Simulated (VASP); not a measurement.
Set up this calculation in VASP 6.6.1, as the native input.

```
Task                   : single point
Functional             : PBE
Potentials or basis    : VASP PAW PBE potentials, release 64 (Pb_d, W_sv)
Cutoff                 : 500 eV
k mesh                 : 5 × 5 × 5
Occupations            : gaussian, width 0.2 eV
Spin                   : no spin polarisation
Dipole correction      : no
Further INCAR settings : ALGO = Normal; EDIFF = 1e-06; NBANDS = 28
```

The structure of PbW2 lies in POSCAR:

```
PbW2
1.0
    0.0000000000      3.1888592077      3.1888592077
    3.1888592077      0.0000000000      3.1888592077
    3.1888592077      3.1888592077      0.0000000000
Pb W
1 2
Direct
    0.0000000000      0.0000000000      0.0000000000
    0.2500000000      0.2500000000      0.2500000000
    0.7500000000      0.7500000000      0.7500000000
```

The cell was generated, and may not be a known phase.

The input as run:

INCAR

```
SYSTEM = PbW2
PREC = Accurate
ENCUT = 500
EDIFF = 1E-6
ISMEAR = 0
SIGMA = 0.2
LREAL = .False.
LASPH = .True.
NELM = 120
ALGO = Normal
ISIF = 2
LWAVE = .False.
LCHARG = .False.
GGA = PE
NBANDS = 28
GGA_COMPAT = .False.
```

KPOINTS

```
regular mesh
0
Gamma
  5 5 5
  0 0 0
```

Potentials or basis: VASP PAW PBE potentials, release 64 (Pb_d, W_sv).

The run is started by

```console
$ cat potpaw_PBE.64/Pb_d/POTCAR potpaw_PBE.64/W_sv/POTCAR > POTCAR
$ mpirun -np 1 vasp_std > vasp.out
```

Results of the run:

- Pressure: -0.3 GPa
- Band gap on the k mesh: zero (bands 21 and 22 overlap by 1.72 eV)

Caveat: spin-orbit coupling is left out, which moves the levels of the heavy elements.

Wall time 25 s on 1 thread of AMD EPYC (Zen 3), on a shared host, peak memory 0.18 GiB.
